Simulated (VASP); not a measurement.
# InSi8O16 (a cell with a defect) in VASP: single point with PBE

Aim: the single point of InSi8O16 (a cell with a defect) with PBE.

All numbers are computed with VASP 6.6.1; they aren't measurements. Logs are shortened: lines on timing, memory, paths and dates and some standing lists are left out, and cuts for length are marked.

## 1. The cell of the first run

The cell holds a defect, 25 atoms: a = 7.061 Å, b = 7.061 Å, c = 7.005 Å, α = 90.00°, β = 90.00°, γ = 90.00°.

## 2. Single point, PBE, collinear spin

File INCAR:

```
  PREC = Accurate
  ENCUT = 520
  EDIFF = 1E-6
  ISMEAR = -1
  SIGMA = 0.05
  LREAL = F
  LASPH = T
  NELM = 200
  ALGO = Normal
  ISIF = 2
  LWAVE = F
  LCHARG = F
  ISPIN = 2
  MAGMOM = 0 0 0 0 0 0 0 0 0.05 0 0 0 0 0 0 0 0 0 0 0 0 0 0 0 0.13
  LORBIT = 11
  GGA = PE
  NBANDS = 92
  GGA_COMPAT = F
```

File KPOINTS:

```
Automatic mesh
0
Gamma
  1 1 1
```

File POSCAR:

```
InSi8O16
1.0
   -4.9930000000     -4.9930000000      0.0000000000
    4.9930000000     -4.9930000000      0.0000000000
    0.0000000000      0.0000000000      7.0050000000
Si O In
8 16 1
Direct
    0.1968244542      0.4804465251     -0.0386381156
    0.0175199279      0.2419657521      0.2756115632
    0.7725765071      0.5054739635      0.5162525339
   -0.0097288203      0.8163032245      0.7361904354
    0.7279233927      0.0131420989      0.0352403997
    0.5093563990      0.6818290607      0.2331990007
    0.3049638494     -0.0101469057      0.4790825125
    0.5075983377      0.2589658522      0.7589685939
    0.3444237933      0.5747588624      0.1130238401
    0.9496457040      0.3691077509      0.4573521770
    0.6629846785      0.4207653715      0.6995093505
    0.0733673142      0.6399002604      0.8540733762
    0.8527806930      0.7196519127      0.5713096360
    0.6389581414      0.5164676547      0.3271498929
    0.0435675946      0.3514874825      0.0743030692
    0.3053514921      0.3609036651      0.7998605282
    0.8470338474      0.0865842179      0.2257981442
    0.4398929501      0.8095642900      0.4105313348
    0.1649085720      0.9424837773      0.6614318344
    0.5788365712      0.1716821550      0.9637377587
    0.4802402363      0.1066001402      0.5908973590
    0.2253205488      0.1622188063      0.3353060671
    0.6195592830      0.8165270379      0.0828973590
    0.8709470258      0.9664016623      0.8612251249
    0.0365257360      0.7715736030      0.2572807994
```

Potentials or basis: VASP PAW PBE potentials, release 64 (Si, O, In_d).

On the command line:

```sh
$ cat potpaw_PBE.64/Si/POTCAR potpaw_PBE.64/O/POTCAR potpaw_PBE.64/In_d/POTCAR > POTCAR
$ mpirun -np 1 vasp_gam > vasp.out
```

OUTCAR:

```text
PREC = Accurate
   ENCUT = 520
   EDIFF = 1E-6
   ISMEAR = -1
   LREAL = F
   LASPH = T
   NELM = 200
   ISIF = 2
   ISPIN = 2
   LORBIT = 11
   GGA = PE

 ion  position               nearest neighbor table
   1  0.197  0.480  0.961-  16 1.61  12 1.61  15 1.62   9 1.63   8 3.04   2 3.05  25 3.13
   2  0.018  0.242  0.276-  15 1.62  22 1.63  10 1.63  17 1.67   1 3.05   3 3.05   7 3.05   5 3.10
                            25 3.33
   3  0.773  0.505  0.516-  11 1.61  14 1.63  10 1.63  13 1.66   6 2.99   2 3.05   8 3.07   4 3.09
                            25 3.21
   4  0.990  0.816  0.736-  12 1.61  19 1.61  24 1.61  13 1.66   3 3.09   7 3.11   5 3.12  25 3.39

   5  0.728  0.013  0.035-  20 1.62  24 1.62  23 1.62  17 1.66   8 3.03   2 3.10   4 3.12   6 3.13
                            25 3.17
   6  0.509  0.682  0.233-  18 1.61  23 1.62  14 1.62   9 1.62   3 2.99   5 3.13   7 3.13  25 3.40

   7  0.305  0.990  0.479-  19 1.65  18 1.66  22 1.68  21 1.68  25 2.90   2 3.05   8 3.08   4 3.11
                             6 3.13
   8  0.508  0.259  0.759-  21 1.61  16 1.62  11 1.64  20 1.64   5 3.03   1 3.04   3 3.07   7 3.08

   9  0.344  0.575  0.113-   6 1.62   1 1.63  25 2.77
  10  0.950  0.369  0.457-   2 1.63   3 1.63
  11  0.663  0.421  0.700-   3 1.61   8 1.64
  12  0.073  0.640  0.854-   4 1.61   1 1.61  25 2.98
  13  0.853  0.720  0.571-   4 1.66   3 1.66  25 2.58
  14  0.639  0.516  0.327-   6 1.62   3 1.63
  15  0.044  0.351  0.074-   2 1.62   1 1.62
  16  0.305  0.361  0.800-   1 1.61   8 1.62
  17  0.847  0.087  0.226-   5 1.66   2 1.67  25 2.61
  18  0.440  0.810  0.411-   6 1.61   7 1.66
  19  0.165  0.942  0.661-   4 1.61   7 1.65
  20  0.579  0.172  0.964-   5 1.62   8 1.64
  21  0.480  0.107  0.591-   8 1.61   7 1.68
  22  0.225  0.162  0.335-   2 1.63   7 1.68
  23  0.620  0.817  0.083-   6 1.62   5 1.62
  24  0.871  0.966  0.861-   4 1.61   5 1.62
  25  0.037  0.772  0.257-  13 2.58  17 2.61   9 2.77   7 2.90  12 2.98   1 3.13   5 3.17   3 3.21
                             2 3.33   4 3.39   6 3.40

  LATTYP: Found a simple tetragonal cell.
 ALAT       =     7.0611683169
 C/A-ratio  =     0.9920454641

  Lattice vectors:

 A1 = (  -4.9930000000,  -4.9930000000,   0.0000000000)
 A2 = (   4.9930000000,  -4.9930000000,   0.0000000000)
 A3 = (   0.0000000000,   0.0000000000,   7.0050000000)

Analysis of symmetry for initial positions (statically):
=====================================================================
 Subroutine PRICEL returns:
 Original cell was already a primitive cell.

 Routine SETGRP: Setting up the symmetry group for a
 simple tetragonal supercell.

 Subroutine GETGRP returns: Found  1 space group operations
 (whereof  1 operations were pure point group operations)
 out of a pool of 16 trial point group operations.

The static configuration has the point symmetry C_1 .

Analysis of symmetry for dynamics (positions and initial velocities):
=====================================================================
 Subroutine PRICEL returns:
 Original cell was already a primitive cell.

 Routine SETGRP: Setting up the symmetry group for a
 simple tetragonal supercell.

 Subroutine GETGRP returns: Found  1 space group operations
 (whereof  1 operations were pure point group operations)
 out of a pool of 16 trial point group operations.

The dynamic configuration has the point symmetry C_1 .

Analysis of structural, dynamic, and magnetic symmetry:
=====================================================================
 Subroutine PRICEL returns:
 Original cell was already a primitive cell.

 Routine SETGRP: Setting up the symmetry group for a
 simple tetragonal supercell.

 Subroutine GETGRP returns: Found  1 space group operations
 (whereof  1 operations were pure point group operations)
 out of a pool of 16 trial point group operations.

The overall configuration has the point symmetry C_1 .

 Subroutine INISYM returns: Found  1 space group operations
 (whereof  1 operations are pure point group operations),
 and found     1 'primitive' translations

----------------------------------------------------------------------------------------

                                     Primitive cell

  volume of cell :     349.2700

  direct lattice vectors                    reciprocal lattice vectors
    -4.993000000 -4.993000000  0.000000000    -0.100140196 -0.100140196  0.000000000
     4.993000000 -4.993000000  0.000000000     0.100140196 -0.100140196  0.000000000
     0.000000000  0.000000000  7.005000000     0.000000000  0.000000000  0.142755175

  length of vectors
     7.061168317  7.061168317  7.005000000     0.141619624  0.141619624  0.142755175

  position of ions in fractional coordinates (direct lattice)
     0.196824454  0.480446525  0.961361884
     0.017519928  0.241965752  0.275611563
     0.772576507  0.505473964  0.516252534
     0.990271180  0.816303224  0.736190435
     0.727923393  0.013142099  0.035240400
     0.509356399  0.681829061  0.233199001
[... 17 lines left out ...]
     0.870947026  0.966401662  0.861225125
     0.036525736  0.771573603  0.257280799

  ion indices of the primitive-cell ions
   primitive index   ion index
                 1           1
                 2           2
                 3           3
                 4           4
                 5           5
                 6           6
[... 17 lines left out ...]
                24          24
                25          25

----------------------------------------------------------------------------------------

 KPOINTS: Automatic mesh

Automatic generation of k-mesh.
 Grid dimensions read from file:
 generate k-points for:    1    1    1

 Generating k-lattice:

  Cartesian coordinates                     Fractional coordinates (reciprocal lattice)
    -0.100140196 -0.100140196  0.000000000     1.000000000  0.000000000  0.000000000
     0.100140196 -0.100140196  0.000000000     0.000000000  1.000000000  0.000000000
     0.000000000  0.000000000  0.142755175     0.000000000  0.000000000  1.000000000

  Length of vectors
     0.141619624  0.141619624  0.142755175

  Shift w.r.t. Gamma in fractional coordinates (k-lattice)
     0.000000000  0.000000000  0.000000000

 Subroutine IBZKPT returns following result:
 ===========================================

 Found      1 irreducible k-points:

 Following reciprocal coordinates:
            Coordinates               Weight
  0.000000  0.000000  0.000000      1.000000
   k-points           NKPTS =      1   k-points in BZ     NKDIM =      1   number of bands    NBANDS=     92
   number of dos      NEDOS =    301   number of ions     NIONS =     25
   total plane-waves  NPLWV = 157464
   dimension x,y,z NGX =    54 NGY =   54 NGZ =   54
   dimension x,y,z NGXF=   108 NGYF=  108 NGZF=  108
   ions per type =               8  16   1
   NGX,Y,Z   is equivalent  to a cutoff of  12.71, 12.71, 12.82 a.u.
   NGXF,Y,Z  is equivalent  to a cutoff of  25.43, 25.43, 25.63 a.u.
 SYSTEM =  unknown system
   PREC   = accura    normal or accurate (medium, high low for compatibility)
   ISTART =      0    job   : 0-new  1-cont  2-samecut
   ICHARG =      2    charge: 1-file 2-atom 10-const
   ISPIN  =      2    spin polarized calculation?
   LNONCOLLINEAR =      F non collinear calculations
   LSORBIT =      F    spin-orbit coupling
   LASPH  =      T    aspherical Exc in radial PAW
   ENCUT  =  520.0 eV  38.22 Ry    6.18 a.u.  13.13 13.13 13.02*2*pi/ulx,y,z
   NELM   =    200;   NELMIN=  2; NELMDL= -5     # of ELM steps
   EDIFF  = 0.1E-05   stopping-criterion for ELM
   LREAL  =      F    real-space projection
   EDIFFG = 0.1E-04   stopping-criterion for IOM
   NSW    =      0    number of steps for IOM
   IBRION =     -1    ionic relax: 0-MD 1-quasi-New 2-CG
   NFREE  =      0    steps in history (QN), initial steepest desc. (CG)
   ISIF   =      2    stress and relaxation
   ISYM   =      2    0-nonsym 1-usesym 2-fastsym
   POTIM  = 0.5000    time-step for ionic-motion
   TEBEG  =    0.0;   TEEND  =   0.0 temperature during run
   PSTRESS=    0.0 pullay stress
   NELECT =     141.0000    total number of electrons
   NUPDOWN=      -1.0000    fix difference up-down
   EMIN   =  10.00;   EMAX   =-10.00  energy-range for DOS
   EFERMI =   0.00;   METHOD = LEGACY
   ISMEAR =    -1;   SIGMA  =   0.05  broadening in eV -4-tet -1-fermi 0-gaus
   EFERMI_NEDOS =   21; number of points for ismear=-14 and -15
   IALGO  =     38    algorithm
   IMIX   =      4    mixing-type and parameters
     AMIX     =   0.40;   BMIX     =  1.00
     AMIX_MAG =   1.60;   BMIX_MAG =  1.00
  volume/ion in A,a.u.               =      13.97        94.28
  Fermi-wavevector in a.u.,A,eV,Ry     =   1.209931  2.286439 19.918034  1.463934
  Thomas-Fermi vector in A             =   2.345494
   LORBIT       =     11    0 simple, 1 ext, 2 COOP (PROOUT), +10 PAW based schemes
   GGA     = PE    functional components
   LHFCALC =     F    Hartree Fock is set to
   AEXX    =    0.0000 exact exchange contribution
   IVDW    =     0    specifies the selected vdW correction
   LEPSILON=     F    determine dielectric tensor
   LRPA    =     F    only Hartree local field effects (RPA)
 spin polarized calculation
  energy-cutoff  :      520.00
  volume of cell :      349.27
 maximum number of plane-waves:      4698
 NGX is ok and might be reduce to    54

 number of electron     140.9999992 magnetization       0.9999660

 Free energy of the ion-electron system (eV)
  ---------------------------------------------------
  ext. energy  EPLUGINS =         0.00000000
  ---------------------------------------------------
  free energy    TOTEN  =      -187.98482977 eV

  energy without entropy =     -187.98475775  energy(sigma->0) =     -187.98479376

 E-fermi :   6.2067     XC(G=0):  -8.8913

 val. band max:        5.7268704885   @ k =   0.0000   0.0000   0.0000
 cond. band min:       6.6865742259   @ k =   0.0000   0.0000   0.0000
 fundamental gap:      0.9597037374
 Fermi energy:         6.2067034961

 spin component 1

 k-point     1 :       0.0000    0.0000    0.0000
  band No.  band energies     occupation
      1     -18.5472      1.00000
      2     -17.7432      1.00000
      3     -17.6987      1.00000
      4     -17.6920      1.00000
      5     -17.6565      1.00000
      6     -17.4594      1.00000
[... 74 lines left out ...]
     81      10.1824      0.00000
     82      10.3732      0.00000
 Fermi energy:         6.2067034961

 spin component 2

 k-point     1 :       0.0000    0.0000    0.0000
  band No.  band energies     occupation
      1     -18.5317      1.00000
      2     -17.7350      1.00000
      3     -17.6926      1.00000
      4     -17.6725      1.00000
      5     -17.6349      1.00000
      6     -17.4561      1.00000
[... 74 lines left out ...]
     81      10.2489      0.00000
     82      10.4083      0.00000
 [bands above 82 left out]

------------------------ aborting loop because EDIFF is reached ----------------------------------------

  FORCE on cell =-STRESS in cart. coord.  units (eV):
  Direction    XX          YY          ZZ          XY          YZ          ZX
  --------------------------------------------------------------------------------------
  -------------------------------------------------------------------------------------
  Total       12.8714103      5.7121274      8.7009631      0.0344501      4.8422837      1.4452686
  in kB       59.0439564     26.2027699     39.9132085      0.1580303     22.2126075      6.6297612
  external PRESSURE =      41.7199783 kB  Pullay stress =       0.0000000 kB

 VOLUME and BASIS-vectors are now :
 -----------------------------------------------------------------------------
  energy-cutoff  :      520.00
  volume of cell :      349.27
      direct lattice vectors                 reciprocal lattice vectors
    -4.993000000 -4.993000000  0.000000000    -0.100140196 -0.100140196  0.000000000
     4.993000000 -4.993000000  0.000000000     0.100140196 -0.100140196  0.000000000
     0.000000000  0.000000000  7.005000000     0.000000000  0.000000000  0.142755175

 POSITION                                       TOTAL-FORCE (eV/Angst)
 -----------------------------------------------------------------------------------
      1.41613     -3.38161      6.73434         0.045870     -0.014346      0.001447
      1.12066     -1.29561      1.93066        -0.004679      0.023425     -0.013030
     -1.33364     -6.38131      3.61635        -0.009492      0.006880     -0.000578
     -0.86862     -9.02023      5.15701         0.022027     -0.029086      0.029845
     -3.56890     -3.70014      0.24686        -0.009131     -0.010741     -0.005986
      0.86116     -5.94759      1.63356        -0.029507      0.015674     -0.046406
[... 17 lines left out ...]
      0.47661     -9.17388      6.03288        -0.026715      0.000902      0.025744
      3.67009     -4.03484      1.80225        -0.004437      0.076303      0.092784
 -----------------------------------------------------------------------------------
    total drift:                                0.000065     -0.000011     -0.001720

  FREE ENERGIE OF THE ION-ELECTRON SYSTEM (eV)
  ---------------------------------------------------
  free  energy   TOTEN  =      -187.9848297746 eV

  energy  without entropy=     -187.9847577455  energy(sigma->0) =     -187.98479376

 total charge

# of ion       s       p       d       tot
------------------------------------------
    1        0.639   0.995   0.000   1.634
    2        0.643   0.973   0.000   1.616
    3        0.643   0.975   0.000   1.619
    4        0.641   0.992   0.000   1.633
    5        0.640   0.979   0.000   1.619
    6        0.642   0.995   0.000   1.637
[... 17 lines left out ...]
   24        1.550   3.704   0.000   5.254
   25        1.142   0.390   9.855  11.387
--------------------------------------------------
tot         31.110  67.067   9.855 108.032

 magnetization (x)

# of ion       s       p       d       tot
------------------------------------------
    1        0.000   0.000   0.000   0.000
    2       -0.000   0.001   0.000   0.001
    3       -0.000   0.000   0.000   0.000
    4       -0.000   0.002   0.000   0.002
    5       -0.000   0.000   0.000   0.000
    6       -0.000   0.002   0.000   0.002
[... 17 lines left out ...]
   24       -0.000   0.003   0.000   0.003
   25        0.004   0.248   0.001   0.253
--------------------------------------------------
tot          0.041   0.461   0.001   0.503
```

Run time: 2.4 min. Hardware: 1 thread of Intel Xeon 8481C, shared host; peak memory 0.49 GiB.

What came out:

| Item | Value |
| --- | --- |
| Free energy | -187.9848 eV |
| Pressure | 4.2 GPa |
| Largest force | 0.120 eV/Å |
| Net moment | 1.00 μB per cell |
| Site moments | Si +0.00, +0.05, -0.00 (each value once); O -0.00, +0.00, +0.01, +0.05, +0.04 (each value once); In +0.25 μB |
| Valence electrons inside the program's atomic spheres | Si 1.63, 1.62, 1.64, 1.55 (each value once); O 5.25, 5.23, 5.24, 5.27, 5.20, 5.22 (each value once); In 11.39 |

Forces on the atoms (eV/Å):
```
Si   0.046 -0.014  0.001
Si  -0.005  0.023 -0.013
Si  -0.009  0.007 -0.001
Si   0.022 -0.029  0.030
Si  -0.009 -0.011 -0.006
Si  -0.030  0.016 -0.046
Si  -0.014 -0.021 -0.024
Si   0.027 -0.007  0.010
O    0.014  0.019  0.015
O    0.005 -0.017 -0.016
O   -0.016  0.007 -0.018
O    0.002 -0.028  0.015
O   -0.015 -0.011  0.007
O   -0.012 -0.023 -0.006
O   -0.021  0.014 -0.013
O    0.001 -0.028 -0.016
O   -0.003  0.000 -0.007
O   -0.019  0.014  0.023
O   -0.009 -0.009  0.001
O    0.015 -0.004 -0.030
O    0.005  0.004 -0.021
O   -0.014 -0.004  0.000
O    0.069  0.026 -0.004
O   -0.027  0.001  0.026
In  -0.004  0.076  0.093
```

Caveat: the k points lie up to 0.90 Å⁻¹ apart, too coarse for converged energies, forces and pressures; spin-orbit coupling is left out, which moves the levels of the heavy elements.
